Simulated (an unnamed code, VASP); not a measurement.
## Be16H in VASP and in the unnamed code

```
Be H
1.0
    -2.29000   -3.96640    0.00000
     3.43500   -1.98320    0.00000
     0.00000    0.00000    7.17686
Be H
16 1
Direct
  0.74946 0.50014 0.00504
  0.49796 0.33313 0.24882
  0.74946 0.50084 0.49671
  0.47682 0.32029 0.74954
  0.49869 0.99961 0.99748
  0.24942 0.83286 0.24753
  0.49690 0.99996 0.49757
  0.24945 0.82236 0.74737
  0.24942 0.50066 0.99863
  0.00096 0.33310 0.24882
  0.24944 0.50094 0.49586
  0.02211 0.32035 0.74953
  0.00015 0.99965 0.99749
  0.74946 0.83679 0.24859
  0.00192 0.99998 0.49758
  0.74946 0.86801 0.74915
  0.74952 0.50359 0.71792
```

Alike in both runs: functional LDA; k mesh 5 × 6 × 4; occupations gaussian, width 0.15 eV; no spin polarisation.

The unnamed code relaxed the structure, and its values are those at the end. VASP's run is a single point on that final structure, the one shown.

```csv
,VASP,unnamed code
version,VASP 6.6.1,unnamed code
potentials or method,"VASP PAW LDA potentials, release 64 (Be, H)","scalar-relativistic, plane waves, PAW"
plane-wave cutoff (eV),520,420
valence electrons in the cell,33,33
```

|  | VASP | unnamed code | unnamed code less VASP |
| --- | --- | --- | --- |
| rms of the force components (eV/Å) | 0.003 | 0.003 | +0.0004 |

LDA's correlation is that of Perdew and Zunger in VASP and of Perdew and Wang (1992) in the unnamed code.

Run times:

|  | VASP | unnamed code |
| --- | --- | --- |
| wall time | not given | 31 s |
| run on | 1 core | 2 threads |
| processor | Intel Xeon 6975P-C (Granite Rapids) | not recorded |
| launch command | `mpirun -np 1 vasp_std > vasp.out` | `dft run input.yaml --threads 2 --pin off --max-ram 5120MiB --backend cpu --events-out ev --progress --plain --runs-dir out` |

Each time is that of a single run on a shared host, so it is rough. The unnamed code's time covers its whole relaxation, of 5 steps. The unnamed code was a development build.
